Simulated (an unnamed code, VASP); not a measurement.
Ti2SiSe2: VASP beside the unnamed code

```
CELL_PARAMETERS angstrom
7.39363 0.00000 0.00000
0.00000 7.39363 0.00000
0.00000 0.00000 3.14251
ATOMIC_POSITIONS crystal
Ti 0.84518 0.34518 0.50000
Ti 0.65482 0.84518 0.50000
Ti 0.34518 0.15482 0.50000
Ti 0.15482 0.65482 0.50000
Si 0.00000 0.00000 0.00000
Si 0.50000 0.50000 0.00000
Se 0.14062 0.35938 0.00000
Se 0.35938 0.85938 0.00000
Se 0.64062 0.14062 0.00000
Se 0.85938 0.64062 0.00000
```

Change from the starting cell: species swapped into the Er2InPd2 type (P4/mbm, No. 127).

Alike in both runs: functional PBE; k mesh 4 × 4 × 6; occupations gaussian, width 0.1 eV; no spin polarisation.

The unnamed code relaxed the structure, and its values are those at the end. VASP's run is a single point on that final structure, the one shown.

|  | VASP | unnamed code |
| --- | --- | --- |
| version | VASP 6.6.1 | unnamed code |
| potentials or method | VASP PAW PBE potentials, release 64 (Ti_sv, Si, Se) | scalar-relativistic, plane waves, PAW |
| plane-wave cutoff (eV) | 520 | 420 |
| valence electrons in the cell | 80 | 120 |

The unnamed code gave:

```
gap on the k mesh at the Fermi level (eV) : none
pressure (GPa)                            : 0.0
```

**Question.** Estimate VASP's values.

**Answer.** gap on the k mesh at the Fermi level (eV): none; pressure (GPa): 0.1.

A gap of «none» marks a metal or a gap that the smearing closes. VASP's potentials hold 80 valence electrons a cell and the unnamed code's 120, so a difference there can come from the potentials and not from the codes.

Cost of the runs:

- unnamed code: 203 s of wall time on 1 thread of an Intel Xeon at 2.5 GHz (Skylake/Cascade Lake), started by `dft run input.yaml --threads 1 --pin off --max-ram 2560MiB --backend cpu --events-out ev --progress --plain --runs-dir out`.

Each run was timed once on a host shared with other jobs, which can slow it. The unnamed code's time covers its whole relaxation, of 4 steps. The unnamed code was a development build. These times show the scale of the cost.
